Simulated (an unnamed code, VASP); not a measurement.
**Two plane-wave programs on YTaI6**

Contents of INCAR:

```
PREC = Accurate ; ENCUT = 600
EDIFF = 1E-7 ; ISMEAR = 0
SIGMA = 0.1 ; LREAL = False
LASPH = True ; NELM = 60
ALGO = Normal ; ISIF = 3
LWAVE = False ; LCHARG = False
GGA = PE ; IBRION = 2
NSW = 90 ; EDIFFG = -0.04
```

The input KPOINTS:

```
regular mesh
0
Gamma
  4 4 2
```

POSCAR

```
YTaI6
1.0
    6.1500000000      0.0000000000      0.0000000000
    0.0000000000      6.1500000000      0.0000000000
    0.0000000000      0.0000000000     12.3000000000
Y Ta I
1 1 6
Direct
    0.0000000000      0.0000000000      0.0000000000
    0.0000000000      0.0000000000      0.5000000000
    0.5000000000      0.0000000000      0.0000000000
    0.0000000000      0.5000000000      0.0000000000
    0.0000000000      0.0000000000      0.2528421000
    0.5000000000      0.0000000000      0.5000000000
    0.0000000000      0.5000000000      0.5000000000
    0.0000000000      0.0000000000      0.7471579000
```

Input for the unnamed code:

```yaml
crystal:
  lattice:
    - [6.15, 0.0, 0.0]
    - [0.0, 6.15, 0.0]
    - [0.0, 0.0, 12.3]
  atoms:
    - { symbol: "Y", position: [0.0, 0.0, 0.0] }
    - { symbol: Ta, position: [0.0, 0.0, 0.5] }
    - { symbol: I, position: [0.5, 0.0, 0.0] }
    - { symbol: I, position: [0.0, 0.5, 0.0] }
    - { symbol: I, position: [0.0, 0.0, 0.2528421] }
    - { symbol: I, position: [0.5, 0.0, 0.5] }
    - { symbol: I, position: [0.0, 0.5, 0.5] }
    - { symbol: I, position: [0.0, 0.0, 0.7471579] }
basis:
  ecutwfc: 420
kpoints:
  mp_grid: { grid: [4, 4, 2] }
hamiltonian:
  xc: pbe
scf:
  occupations: { method: gaussian, width: 0.1 }
  lower_state_search: "off"
output:
  forces: true
  stress: true
  eigenvalues: true
relax:
  adjacent_minimum: "off"
  f_tol: 0.04
  max_steps: 70
  cell: { stress_tol: 0.4 }
```

Alike in both runs: task relaxation of cell and atoms; functional PBE; k mesh 4 × 4 × 2; occupations gaussian, width 0.1 eV; no spin polarisation.

|  | VASP | unnamed code |
| --- | --- | --- |
| version | VASP 6.6.1 | unnamed code |
| potentials or method | VASP PAW PBE potentials, release 64 (Y_sv, Ta_pv, I), cutoff 600 eV | scalar-relativistic, plane waves, PAW |
| valence electrons in the cell | 64 | 126 |

```csv
,VASP,unnamed code,unnamed code less VASP
"gap on the k mesh at the Fermi level, each at its own relaxed structure (eV)",none,none,-
relaxed volume (Å³/atom),49.23,49.46,+0.232
relaxed length of the cell vector where the two differ most in proportion (Å),5.810,5.825,+0.0148
```

A gap of «none» marks a metal or a gap that the smearing closes. VASP's potentials hold 64 valence electrons a cell and the unnamed code's 126, so a difference there can come from the potentials and not from the codes.

Neither program's run includes spin-orbit coupling. Noted on VASP's run: the volume moved by over 15 %.

How long it took:

|  | unnamed code | VASP |
| --- | --- | --- |
| wall time | 166 s | not given |
| run on | 1 thread | 1 core |
| processor | Intel Xeon at 2.7 GHz | Intel Xeon 8259CL |
| launch command | `dft run input.yaml --threads 1 --pin off --max-ram 2560MiB --backend cpu --events-out ev --progress --plain --runs-dir out` | `mpirun -np 1 vasp_std > vasp.out` |

Each run was timed once on a shared host, so it is rough. The unnamed code's time covers its whole relaxation, of 5 steps. The unnamed code was a development build. These times show the scale of the cost.
